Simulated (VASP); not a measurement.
# Ga2O3: single point with LDA

Crystal: Ga2O3.

```xyz
10
Lattice="6.1070 -1.5186 0.0000 6.1070 1.5186 0.0000 -1.3860 0.0000 5.6300" Properties=species:S:1:pos:R:3 pbc="T T T"
Ga    0.0041    0.0000    4.4736
Ga   10.8240    0.0000    1.1564
Ga    7.6096    0.0000    1.7679
Ga    3.2184    0.0000    3.8621
O     1.8570    0.0000    0.6182
O     8.9710    0.0000    5.0118
O     1.3361    0.0000    3.1708
O     9.4919    0.0000    2.4592
O     5.7013    0.0000    1.4447
O     5.1267    0.0000    4.1853
```

```yaml
Program: VASP 6.6.1
Task: single point
Functional: LDA
Potentials_or_basis: VASP PAW LDA potentials, release 64 (Ga_d, O)
Cutoff: 520 eV
k_mesh: 6 × 6 × 4
Occupations: gaussian, width 0.1 eV
Spin: no spin polarisation
```

```json
{
  "Pressure": "-2.4 GPa",
  "Largest force": "0.097 eV/Å",
  "Band gap on the k mesh": "2.34 eV (least direct gap 2.36 eV)"
}
```

Forces on the atoms (eV/Å):
```
Ga   0.046  0.000  0.053
Ga  -0.046  0.000 -0.053
Ga  -0.016  0.000  0.051
Ga   0.016  0.000 -0.051
O   -0.020  0.000 -0.027
O    0.020  0.000  0.027
O    0.055  0.000 -0.063
O   -0.055  0.000  0.063
O    0.097  0.000  0.008
O   -0.097  0.000 -0.008
```

Stress tensor (GPa, compression positive):
```
-2.22  0.00  0.02
 0.00 -2.08  0.00
 0.02  0.00 -2.77
```

Levels at points of the mesh, in eV from the valence-band top:
| k point | band 42 | band 43 | band 44 | band 45 | band 46 | band 47 |
| --- | --- | --- | --- | --- | --- | --- |
| (0.00, 0.00, 0.00) | -0.48 | -0.28 | -0.02 | 2.34 | 5.56 | 6.54 |
| (0.50, 0.00, 0.00) | -0.73 | -0.47 | -0.11 | 5.47 | 6.38 | 7.10 |
| (0.50, 0.50, 0.00) | -0.68 | -0.42 | -0.15 | 4.48 | 4.74 | 5.61 |
| (0.00, 0.00, 0.50) | -0.64 | -0.51 | -0.30 | 4.70 | 4.81 | 6.61 |
| (0.50, 0.00, 0.50) | -1.06 | -0.75 | -0.65 | 6.76 | 6.79 | 7.68 |
| (0.50, 0.50, 0.50) | -0.62 | -0.60 | 0.00 | 5.10 | 5.21 | 6.15 |

Wall time 6.2 min on 1 thread of Intel(R) Xeon(R) Platinum 8488C (Sapphire Rapids), on a shared host, peak memory 0.37 GiB.

A k mesh can miss the band edges.
